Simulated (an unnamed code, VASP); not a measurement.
Two plane-wave programs on PbS

```
Pb S
1.0
     0.01281    2.99700    3.00107
     2.98011    0.00712    3.00676
     2.96888    2.99146    0.01835
Pb S
1 1
Direct
  0.50373 0.50892 0.50793
  0.99627 0.99108 0.99207
```

Change from the starting cell: all atoms moved at random (sigma 0.1 Å), cell strained at random (1 %).

Alike in both runs: task single point; functional PBE; k mesh 10 × 10 × 10; occupations gaussian, width 0.05 eV; no spin polarisation.

|  | VASP | unnamed code |
| --- | --- | --- |
| version | VASP 6.6.1 | unnamed code |
| potentials or method | VASP PAW PBE potentials, release 64 (Pb_d, S) | scalar-relativistic, plane waves, PAW |
| plane-wave cutoff (eV) | 520 | 420 |
| valence electrons in the cell | 20 | 20 |

```tsv
	VASP	unnamed code	unnamed code less VASP
gap on the k mesh at the Fermi level (eV)	0.48	0.48	-0.006
least direct gap on the mesh (eV)	0.48	0.48	-0.006
pressure (GPa)	1.4	1.4	+0.07
traceless stress, the component that is largest in VASP (GPa)	0.79	0.79	-0.001
rms of the force components (eV/Å)	0.049	0.048	-0.0009
```

Atom by atom the forces differ by 0.001 eV/Å (rms over components).

Neither program's run includes spin-orbit coupling.

How long it took:

|  | VASP | unnamed code |
| --- | --- | --- |
| wall time | not given | 8.3 s |
| run on | 1 core | 4 threads |
| processor | Intel Xeon 6975P-C (Granite Rapids) | Arm Neoverse V2 |
| launch command | `mpirun -np 1 vasp_std > vasp.out` | `dft run input.yaml --threads 4 --pin off --max-ram 7168MiB --backend cpu --events-out ev --progress --plain --runs-dir out` |

Each run was timed once on a shared host, so it is rough. A run may also have computed things that aren't shown. The unnamed code was a development build.
